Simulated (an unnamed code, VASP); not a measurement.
**Zr in VASP and in the unnamed code**

The input POSCAR:

```
Zr
1.0
   -1.8608796988      2.2661153656      1.6600184564
    2.2661153656     -1.8608796988      1.6600184564
    3.7326133161      3.7326133161     -0.9178285903
Zr
2
Direct
    0.0416017403      0.9583982597      0.0000000000
    0.7083982597      0.2916017403      0.5000000000
```

INCAR.step1

```
SYSTEM = Zr
PREC = Accurate ; ENCUT = 520
ISMEAR = -1 ; SIGMA = 0.1
LREAL = .False. ; LASPH = .True.
NELM = 80 ; NBANDS = 19
GGA = PE ; ALGO = Normal
EDIFF = 1E-4 ; LWAVE = .True.
LCHARG = .False.
```

INCAR.step2

```
SYSTEM = Zr
PREC = Accurate ; ENCUT = 520
EDIFF = 1E-6 ; ISMEAR = -1
SIGMA = 0.1 ; LREAL = .False.
LASPH = .True. ; NELM = 80
ALGO = Normal ; ISIF = 2
LWAVE = .False. ; LCHARG = .False.
METAGGA = R2SCAN ; LMIXTAU = .True.
NBANDS = 19 ; ISTART = 1
```

The input KPOINTS:

```
regular mesh
0
Gamma
  13 13 7
  0 0 0
```

Input for the unnamed code:

```yaml
crystal:
  lattice:
    - [-1.8608796988, 2.2661153656, 1.6600184564]
    - [2.2661153656, -1.8608796988, 1.6600184564]
    - [3.7326133161, 3.7326133161, -0.9178285903]
  atoms:
    - { symbol: Zr, position: [0.0416017403, 0.9583982597, 0.0] }
    - { symbol: Zr, position: [0.7083982597, 0.2916017403, 0.5] }
hamiltonian:
  xc: r2scan
  pseudopotentials:
    kind: paw
    paw:
      Zr: "pseudopotentials/Zr.paw"
basis:
  ecutwfc: 500
  fft_grid_basis: typed
kpoints:
  mp_grid: { grid: [13, 13, 7], shift: [0, 0, 0] }
magnetization:
  spin_polarized: false
scf:
  occupations: { method: fermi_dirac, width: 0.1 }
  lower_state_search: "off"
output:
  stress: true
```

Alike in both runs: task single point; functional r2SCAN; k mesh 13 × 13 × 7; occupations fermi-dirac, width 0.1 eV; no spin polarisation.

```csv
,VASP,unnamed code
version,VASP 6.6.1,unnamed code
potentials or method,"VASP PAW PBE potentials, release 64 (Zr_sv)","plane waves (500 eV) with PAW, scalar-relativistic"
plane-wave cutoff (eV),520,500
valence electrons in the cell,24,24
```

```tsv
	VASP	unnamed code	unnamed code less VASP
pressure (GPa)	-9.0	-8.9	+0.03
traceless stress, the component that is largest in VASP (GPa)	-0.15	-0.14	+0.004
```

VASP's potentials were made for PBE, not for r2SCAN.

Time and hardware:

- unnamed code: 42 s of wall time on 1 thread of an Intel Xeon Platinum 8259CL (Skylake/Cascade Lake), started by `dft run input.yaml --threads 1 --pin off --max-ram 3584MiB --backend cpu --events-out ev --progress --plain --runs-dir out`.

Each run was timed once on a shared host, so it is rough. A time includes anything else that the run computed. The unnamed code was a development build. These times show the scale of the cost.
